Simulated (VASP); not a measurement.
# Li2O in VASP: a series of runs

Li2O is run at these levels: PBE; tasks: single point.

Program: VASP 6.6.1. These are calculated values, not measurements. Logs are shortened: lines on timing, memory, paths and dates and some standing lists are left out, and cuts for length are marked.

## Step 1: The cell of the first run

It takes space group Fm-3m (No. 225, cubic). Conventional cell: a = 4.619 Å, b = 4.619 Å, c = 4.619 Å, α = 90.00°, β = 90.00°, γ = 90.00°. Within 2.7 Å of Li (site symmetry -43m) lie 4 O at 2.00 Å and 6 Li at 2.31 Å. Within 2.7 Å of O (site symmetry m-3m) lie 8 Li at 2.00 Å.

## Step 2: Single point, PBE

Contents of INCAR:

```
SYSTEM = Li2O
PREC = Accurate
ENCUT = 520
EDIFF = 1E-6
ISMEAR = 0
SIGMA = 0.1
LREAL = Auto
LASPH = .True.
NELM = 80
ALGO = Normal
ISIF = 2
LWAVE = .False.
LCHARG = .True.
GGA = PE
LELF = .True.
LVHAR = .True.
ISYM = 0
NBANDS = 51
```

Contents of KPOINTS:

```
Automatic mesh
0
Gamma
  2 2 2
  0.5 0.5 0.5
```

Contents of POSCAR:

```
Li2O
1.0
    4.6190000000      2.3095000000     -2.3095000000
    2.3095000000      4.6190000000      2.3095000000
    4.6190000000     -2.3095000000      2.3095000000
Li O
12 6
Direct
    0.4583333333      0.3333333333      0.6250000000
    0.7916666667      0.6666666667      0.6250000000
    0.9583333333      0.3333333333      0.1250000000
    0.2916666667      0.6666666667      0.1250000000
    0.6250000000      0.0000000000      0.1250000000
    0.1250000000      1.0000000000      0.6250000000
    0.3750000000      1.0000000000      0.8750000000
    0.7083333333      0.3333333333      0.8750000000
    0.8750000000      0.0000000000      0.3750000000
    0.2083333333      0.3333333333      0.3750000000
    0.5416666667      0.6666666667      0.3750000000
    0.0416666667      0.6666666667      0.8750000000
    0.5000000000      0.0000000000      0.5000000000
    0.8333333333      0.3333333333      0.5000000000
    0.0000000000      0.0000000000      0.0000000000
    0.3333333333      0.3333333333      0.0000000000
    0.6666666667      0.6666666667      0.0000000000
    0.1666666667      0.6666666667      0.5000000000
```

Potentials or basis: VASP PAW PBE potentials, release 64 (Li_sv, O).

Run with:

```console
$ cat potpaw_PBE.64/Li_sv/POTCAR potpaw_PBE.64/O/POTCAR > POTCAR
$ mpirun -np 1 vasp_std > vasp.out
```

OUTCAR:

```text
SYSTEM = Li2O
   PREC = Accurate
   ENCUT = 520
   EDIFF = 1E-6
   ISMEAR = 0
   LREAL = Auto
   LASPH = .True.
   NELM = 80
   ISIF = 2
   GGA = PE
   ISYM = 0

 ion  position               nearest neighbor table
   1  0.458  0.333  0.625-  13 2.00  14 2.00  16 2.00  18 2.00   7 2.31   8 2.31   9 2.31  10 2.31
                            12 2.31  11 2.31
   2  0.792  0.667  0.625-  13 2.00  17 2.00  18 2.00  14 2.00   9 2.31   7 2.31  10 2.31  11 2.31
                            12 2.31   8 2.31
   3  0.958  0.333  0.125-  15 2.00  14 2.00  16 2.00  17 2.00   9 2.31   8 2.31   7 2.31  10 2.31
                            11 2.31  12 2.31
   4  0.292  0.667  0.125-  15 2.00  17 2.00  18 2.00  16 2.00   7 2.31   8 2.31   9 2.31  11 2.31
                            12 2.31  10 2.31
   5  0.625  0.000  0.125-  17 2.00  15 2.00  16 2.00  13 2.00   8 2.31  11 2.31   9 2.31  10 2.31
                             7 2.31  12 2.31
   6  0.125  0.000  0.625-  18 2.00  14 2.00  15 2.00  13 2.00  10 2.31  12 2.31   9 2.31   7 2.31
                            11 2.31   8 2.31
   7  0.375  0.000  0.875-  16 2.00  15 2.00  13 2.00  17 2.00   1 2.31   4 2.31   3 2.31   2 2.31
                             5 2.31   6 2.31
   8  0.708  0.333  0.875-  14 2.00  15 2.00  16 2.00  17 2.00   5 2.31   3 2.31   4 2.31   1 2.31
                             6 2.31   2 2.31
   9  0.875  0.000  0.375-  14 2.00  13 2.00  15 2.00  18 2.00   2 2.31   3 2.31   1 2.31   4 2.31
                             5 2.31   6 2.31
  10  0.208  0.333  0.375-  13 2.00  14 2.00  16 2.00  18 2.00   6 2.31   2 2.31   3 2.31   5 2.31
                             1 2.31   4 2.31
  11  0.542  0.667  0.375-  13 2.00  14 2.00  17 2.00  18 2.00   5 2.31   3 2.31   4 2.31   2 2.31
                             6 2.31   1 2.31
  12  0.042  0.667  0.875-  15 2.00  16 2.00  17 2.00  18 2.00   6 2.31   2 2.31   4 2.31   5 2.31
                             1 2.31   3 2.31
  13  0.500  0.000  0.500-   1 2.00  11 2.00   5 2.00   6 2.00   7 2.00   9 2.00  10 2.00   2 2.00

  14  0.833  0.333  0.500-   9 2.00   3 2.00   6 2.00   8 2.00   1 2.00  10 2.00  11 2.00   2 2.00

  15  0.000  0.000  0.000-   3 2.00  12 2.00   5 2.00   6 2.00   7 2.00   8 2.00   9 2.00   4 2.00

  16  0.333  0.333  0.000-   7 2.00   3 2.00   5 2.00   1 2.00   8 2.00  10 2.00  12 2.00   4 2.00

  17  0.667  0.667  0.000-   5 2.00   3 2.00   4 2.00   2 2.00   7 2.00  11 2.00  12 2.00   8 2.00

  18  0.167  0.667  0.500-   6 2.00   2 2.00   4 2.00   1 2.00   9 2.00  11 2.00  12 2.00  10 2.00

IMPORTANT INFORMATION: All symmetrisations will be switched off!
NOSYMM: (Re-)initialisation of all symmetry stuff for point group C_1.

----------------------------------------------------------------------------------------

                                     Primitive cell

  volume of cell :     147.8207

  direct lattice vectors                    reciprocal lattice vectors
     4.619000000  2.309500000 -2.309500000     0.108248539  0.036082846 -0.180414231
     2.309500000  4.619000000  2.309500000     0.000000000  0.144331385  0.144331385
     4.619000000 -2.309500000  2.309500000     0.108248539 -0.108248539  0.108248539

  length of vectors
     5.657096561  5.657096561  5.657096561     0.213468997  0.204115402  0.187491969

  position of ions in fractional coordinates (direct lattice)
     0.458333333  0.333333333  0.625000000
     0.791666667  0.666666667  0.625000000
     0.958333333  0.333333333  0.125000000
     0.291666667  0.666666667  0.125000000
     0.625000000  0.000000000  0.125000000
     0.125000000  0.000000000  0.625000000
[... 10 lines left out ...]
     0.666666667  0.666666667  0.000000000
     0.166666667  0.666666667  0.500000000

  ion indices of the primitive-cell ions
   primitive index   ion index
                 1           1
                 2           2
                 3           3
                 4           4
                 5           5
                 6           6
[... 10 lines left out ...]
                17          17
                18          18

----------------------------------------------------------------------------------------

 KPOINTS: Automatic mesh

Automatic generation of k-mesh.
 Grid dimensions read from file:
 generate k-points for:    2    2    2

 Generating k-lattice:

  Cartesian coordinates                     Fractional coordinates (reciprocal lattice)
     0.054124269  0.018041423 -0.090207116     0.500000000 -0.000000000  0.000000000
     0.000000000  0.072165692  0.072165692     0.000000000  0.500000000  0.000000000
     0.054124269 -0.054124269  0.054124269     0.000000000  0.000000000  0.500000000

  Length of vectors
     0.106734499  0.102057701  0.093745984

  Shift w.r.t. Gamma in fractional coordinates (k-lattice)
     0.500000000  0.500000000  0.500000000

 Subroutine IBZKPT returns following result:
 ===========================================

[... 42 lines left out ...]
   NUPDOWN=      -1.0000    fix difference up-down
   EMIN   =  10.00;   EMAX   =-10.00  energy-range for DOS
   EFERMI =   0.00;   METHOD = LEGACY
   ISMEAR =     0;   SIGMA  =   0.10  broadening in eV -4-tet -1-fermi 0-gaus
   EFERMI_NEDOS =   21; number of points for ismear=-14 and -15
   IALGO  =     38    algorithm
   IMIX   =      4    mixing-type and parameters
     AMIX     =   0.40;   BMIX     =  1.00
     AMIX_MAG =   1.60;   BMIX_MAG =  1.00
  volume/ion in A,a.u.               =       8.21        55.42
  Fermi-wavevector in a.u.,A,eV,Ry     =   1.288073  2.434106 22.573876  1.659133
  Thomas-Fermi vector in A             =   2.420049
   LORBIT       =      0    0 simple, 1 ext, 2 COOP (PROOUT), +10 PAW based schemes
   GGA     = PE    functional components
   LHFCALC =     F    Hartree Fock is set to
   AEXX    =    0.0000 exact exchange contribution
   IVDW    =     0    specifies the selected vdW correction
   LEPSILON=     F    determine dielectric tensor
   LRPA    =     F    only Hartree local field effects (RPA)
 non-spin polarized calculation
 Gauss-broadening in eV      SIGMA  =   0.10
  energy-cutoff  :      520.00
  volume of cell :      147.82
 maximum number of plane-waves:      4005
 NGX is ok and might be reduce to    42
   NGX = 21   NGY = 21   NGZ = 21

 number of electron      72.0000074 magnetization

 Free energy of the ion-electron system (eV)
  ---------------------------------------------------
  ext. energy  EPLUGINS =         0.00000000
  ---------------------------------------------------
  free energy    TOTEN  =       -86.08154032 eV

  energy without entropy =      -86.08154032  energy(sigma->0) =      -86.08154032

 E-fermi :   1.6532     XC(G=0):  -9.7535

 val. band max:        1.2023754486   @ k =  -0.2500  -0.0000  -0.2500
 cond. band min:       6.9791430621   @ k =  -0.2500   0.5000  -0.2500
 fundamental gap:      5.7767676135
 Fermi energy:         1.6532246171

 k-point     1 :       0.2500    0.2500    0.2500
  band No.  band energies     occupation
      1     -41.6266      2.00000
      2     -41.5097      2.00000
      3     -41.5075      2.00000
      4     -41.5072      2.00000
      5     -41.5048      2.00000
      6     -41.4804      2.00000
[... 40 lines left out ...]
     47      13.3607      0.00000
     48      13.3756      0.00000

 k-point     2 :      -0.2500   -0.0000   -0.2500
  band No.  band energies     occupation
      1     -41.6266      2.00000
      2     -41.5097      2.00000
      3     -41.5075      2.00000
      4     -41.5072      2.00000
      5     -41.5048      2.00000
      6     -41.4804      2.00000
[... 40 lines left out ...]
     47      13.3607      0.00000
     48      13.3756      0.00000

 k-point     3 :      -0.2500    0.2500    0.2500
  band No.  band energies     occupation
      1     -41.5851      2.00000
      2     -41.5480      2.00000
      3     -41.5451      2.00000
      4     -41.5260      2.00000
      5     -41.4893      2.00000
      6     -41.4864      2.00000
[... 244 lines left out ...]
     47      12.5873      0.00000
     48      13.2573      0.00000

 k-point     8 :       0.2500   -0.0000   -0.2500
  band No.  band energies     occupation
      1     -41.6092      2.00000
      2     -41.5480      2.00000
      3     -41.5260      2.00000
      4     -41.5017      2.00000
      5     -41.4893      2.00000
      6     -41.4667      2.00000
[... 40 lines left out ...]
     47      12.5873      0.00000
     48      13.2573      0.00000
 [bands above 48 left out]

------------------------ aborting loop because EDIFF is reached ----------------------------------------

  FORCE on cell =-STRESS in cart. coord.  units (eV):
  Direction    XX          YY          ZZ          XY          YZ          ZX
  --------------------------------------------------------------------------------------
  -------------------------------------------------------------------------------------
  Total        0.3649199      0.4458783      0.4448817     -0.0016418     -0.0634586      0.0033958
  in kB        3.9552418      4.8327210      4.8219195     -0.0177952     -0.6878062      0.0368060
  external PRESSURE =       4.5366274 kB  Pullay stress =       0.0000000 kB

 VOLUME and BASIS-vectors are now :
 -----------------------------------------------------------------------------
  energy-cutoff  :      520.00
  volume of cell :      147.82
      direct lattice vectors                 reciprocal lattice vectors
     4.619000000  2.309500000 -2.309500000     0.108248539  0.036082846 -0.180414231
     2.309500000  4.619000000  2.309500000     0.000000000  0.144331385  0.144331385
     4.619000000 -2.309500000  2.309500000     0.108248539 -0.108248539  0.108248539

 POSITION                                       TOTAL-FORCE (eV/Angst)
 -----------------------------------------------------------------------------------
      5.77375      1.15475      1.15475        -0.001912      0.002474     -0.002366
      8.08325      3.46425      1.15475        -0.001912      0.002493     -0.002385
      5.77375      3.46425     -1.15475        -0.001897      0.002464     -0.002360
      3.46425      3.46425      1.15475        -0.001896      0.002450     -0.002356
      3.46425      1.15475     -1.15475        -0.001897      0.002478     -0.002373
      3.46425     -1.15475      1.15475        -0.001892      0.002460     -0.002370
[... 10 lines left out ...]
      4.61900      4.61900      0.00000         0.000014      0.000005     -0.000011
      4.61900      2.30950      2.30950        -0.000021     -0.000005      0.000020
 -----------------------------------------------------------------------------------
    total drift:                               -0.000029      0.000029      0.000017

  FREE ENERGIE OF THE ION-ELECTRON SYSTEM (eV)
  ---------------------------------------------------
  free  energy   TOTEN  =       -86.0815403156 eV

  energy  without entropy=      -86.0815403155  energy(sigma->0) =      -86.08154032
```

Wall time 2.5 min (1 thread of Intel Xeon 8259CL, shared host); peak memory 0.25 GiB.

Results:

```yaml
Free_energy: -86.0815 eV
Band_gap_on_the_k_mesh: 5.78 eV
```

Caveat: the k points lie up to 0.67 Å⁻¹ apart; the cutoff is under 1.25 times the usual one of these potentials, so pressure, stress and relaxed cells hold a basis-set (Pulay) error; a shifted mesh leaves out Γ, where band edges can lie. A k mesh can miss the band edges.

## Step 3: Single point, PBE (8.21 Å³/atom, dynamics (nve) at 200 K, volume x 1.0, from the last frame before)

Contents of INCAR:

```
SYSTEM = Li2O
PREC = Accurate
ENCUT = 520
EDIFF = 1E-7
ISMEAR = -1
SIGMA = 0.02
LREAL = Auto
LASPH = .True.
NELM = 60
ALGO = Normal
ISIF = 2
LWAVE = .False.
LCHARG = .False.
GGA = PE
NBANDS = 51
```

KPOINTS is that of step 2.

Contents of POSCAR:

```
Li2O
1.0
    4.6190000000      2.3095000000     -2.3095000000
    2.3095000000      4.6190000000      2.3095000000
    4.6190000000     -2.3095000000      2.3095000000
Li O
12 6
Direct
    0.4331584037      0.3452056001      0.6310612687
    0.8083479830      0.6609502778      0.6081476510
    0.9619799740      0.3388742152      0.1221804503
    0.2979940824      0.6626059032      0.1443065599
    0.6163553800      0.0138705347      0.1412967092
    0.1277651368      0.9796611099      0.6327877246
    0.3876849968      0.9932864256      0.8708960814
    0.7124878762      0.3318843906      0.8650187270
    0.8783000289      0.0064021072      0.3787028578
    0.2112993433      0.3340932381      0.3825345313
    0.5624116692      0.6731586924      0.3570503356
    0.0261391355      0.6812298477      0.8836358519
    0.4863761276      0.0006666667      0.4983914267
    0.8268441221      0.3352833947      0.5037304611
    0.0030247528     -0.0144773039      0.0087971422
    0.3155001082      0.3499536696     -0.0007389045
    0.6818322148      0.6618999784     -0.0091757956
    0.1760451757      0.6574675615      0.4913531067
```

Potentials or basis: VASP PAW PBE potentials, release 64 (Li_sv, O).

Run with:

```console
$ cat potpaw_PBE.64/Li_sv/POTCAR potpaw_PBE.64/O/POTCAR > POTCAR
$ mpirun -np 1 vasp_std > vasp.out
```

Run time: 3.2 min. Hardware: 1 thread of Intel Xeon 8259CL, shared host; peak memory 0.26 GiB.

Results (log left out):

```yaml
Free_energy: -85.7136 eV
Largest_force: 0.897 eV/Å
Band_gap_on_the_k_mesh: 5.67 eV
```

Forces in eV/Å, atoms in the order of the input:
```
Li   0.393  0.168 -0.233
Li   0.038 -0.295  0.385
Li  -0.093 -0.204 -0.206
Li  -0.699  0.360 -0.312
Li  -0.299  0.296 -0.276
Li   0.132  0.371 -0.025
Li  -0.068 -0.170  0.126
Li   0.037 -0.009  0.220
Li  -0.158  0.053  0.019
Li  -0.546 -0.195 -0.069
Li  -0.044 -0.616  0.187
Li   0.203 -0.219 -0.272
O    0.574  0.151 -0.181
O    0.011  0.110 -0.281
O   -0.005  0.610  0.377
O    0.516 -0.366 -0.636
O   -0.171 -0.086  0.512
O    0.178  0.041  0.665
```

Levels at points of the mesh, in eV from the valence-band top:
```csv
k point,band 32,band 33,band 34,band 35,band 36,band 37,band 38,band 39,band 40,band 41
"(0.25, 0.25, 0.25)",-0.57,-0.50,-0.40,-0.13,0.00,5.85,6.10,6.92,7.04,8.14
```

Caveat: the k points lie up to 0.67 Å⁻¹ apart; the cell differs from its parent crystal (dynamics (nve) at 200 K, volume x 1.0, from the last frame before); the cutoff is under 1.25 times the usual one of these potentials, so pressure, stress and relaxed cells hold a basis-set (Pulay) error; the atoms stand as in a frame of molecular dynamics; a shifted mesh leaves out Γ, where band edges can lie. A k mesh can miss the band edges.

## Step 4: Single point, PBE (8.21 Å³/atom, dynamics (nve) at 200 K, volume x 1.0, from the last frame before)

Contents of INCAR:

```
SYSTEM = Li2O
PREC     = Accurate       ! precision mode
ENCUT    = 520            ! plane-wave cutoff, eV
EDIFF    = 1E-6           ! SCF threshold, eV
ISMEAR   = -1             ! smearing method
SIGMA    = 0.02           ! smearing width, eV
LREAL    = Auto         
LASPH    = .TRUE.         ! aspherical terms in the spheres
NELM     = 80             ! most SCF steps
ALGO     = Normal         ! electronic algorithm
ISIF     = 2              ! what is computed and relaxed
LWAVE    = .FALSE.        ! write WAVECAR
LCHARG   = .TRUE.         ! write CHGCAR
GGA      = PE             ! functional
LELF     = .TRUE.         ! ELF
LVHAR    = .TRUE.       
NBANDS   = 51             ! bands
```

KPOINTS is that of step 3.

Contents of POSCAR:

```
Li2O
1.0
    4.6190000000      2.3095000000     -2.3095000000
    2.3095000000      4.6190000000      2.3095000000
    4.6190000000     -2.3095000000      2.3095000000
Li O
12 6
Direct
    0.4360133507      0.3533545500      0.6342266724
    0.8026099444      0.6605666450      0.6155098506
    0.9699895360      0.3271575377      0.1156170167
    0.2995876813      0.6609131847      0.1236084650
    0.6167555026      0.0257780183      0.1303834163
    0.1391526665      0.9757819153      0.6313590604
    0.3888317818      0.9860978567      0.8735916865
    0.7072766833      0.3389746698      0.8635486036
    0.8758149311      0.0135714801      0.3768292921
    0.1987678791      0.3250022371      0.3779145919
    0.5620815111      0.6621402901      0.3639221693
    0.0292009454      0.6746258209      0.8963564624
    0.4873265498      0.0005021289      0.4998103486
    0.8281579707      0.3340222270      0.5019543191
   -0.0001123620     -0.0087326261      0.0126579346
    0.3204475355      0.3455658512      0.0018507253
    0.6807535902      0.6650511655     -0.0111808833
    0.1721129032      0.6618714007      0.4936638883
```

Run with:

```console
$ cat potpaw_PBE.64/Li_sv/POTCAR potpaw_PBE.64/O/POTCAR > POTCAR
$ mpirun -np 1 vasp_std > vasp.out
```

It took 2.7 min on 1 thread of Intel Xeon 8259CL, shared host; peak memory 0.26 GiB.

The run converged. Its results:

| Property | Result |
| --- | --- |
| Free energy | -85.8520 eV |
| Largest force | 0.659 eV/Å |
| Band gap on the k mesh | 5.74 eV |

Forces on the atoms (eV/Å):
```
Li  -0.175 -0.070 -0.344
Li   0.175  0.158  0.162
Li  -0.209 -0.082  0.089
Li   0.135 -0.143  0.256
Li  -0.068 -0.270 -0.183
Li  -0.128  0.148  0.168
Li  -0.047  0.196  0.129
Li   0.180 -0.064 -0.094
Li  -0.080 -0.390 -0.076
Li   0.216  0.146  0.066
Li  -0.257 -0.061  0.191
Li  -0.230  0.079 -0.133
O    0.410  0.126 -0.203
O    0.041  0.085 -0.092
O   -0.138  0.644  0.001
O    0.271 -0.180 -0.541
O   -0.169 -0.348  0.345
O    0.073  0.027  0.259
```

Levels at points of the mesh, in eV from the valence-band top:
| k point | band 32 | band 33 | band 34 | band 35 | band 36 | band 37 | band 38 | band 39 | band 40 | band 41 |
| --- | --- | --- | --- | --- | --- | --- | --- | --- | --- | --- |
| (0.25, 0.25, 0.25) | -0.52 | -0.47 | -0.39 | -0.08 | 0.00 | 5.95 | 6.13 | 7.01 | 7.05 | 8.20 |

Caveat: the k points lie up to 0.67 Å⁻¹ apart; the cell differs from its parent crystal (dynamics (nve) at 200 K, volume x 1.0, from the last frame before); the cutoff is under 1.25 times the usual one of these potentials, so pressure, stress and relaxed cells hold a basis-set (Pulay) error; the atoms stand as in a frame of molecular dynamics; a shifted mesh leaves out Γ, where band edges can lie. A k mesh can miss the band edges.

## Step 5: Summary

| cell | smearing | gap on the mesh (eV) | largest force (eV/Å) |
| --- | --- | --- | --- |
| as given, atomic positions A | gaussian 0.1 eV | 5.78 | - |
| as given, atomic positions B | fermi-dirac 0.02 eV | 5.67 | 0.90 |
| as given, atomic positions C | fermi-dirac 0.02 eV | 5.74 | 0.66 |

Alike in all rows: task single point; level PBE; potentials or basis VASP PAW PBE potentials, release 64 (Li_sv, O); no spin polarisation; k mesh 2 × 2 × 2, shifted; cutoff (eV) 520.

Caveats: all runs use coarse meshes; the cutoff is under 1.25 times the usual one of these potentials, so pressure, stress and relaxed cells hold a basis-set (Pulay) error; a shifted mesh leaves out Γ, where band edges can lie; the atoms stand as in a frame of molecular dynamics (at least some runs).

Total energies depend on the potentials used, so only differences within one code and one set of settings carry meaning.
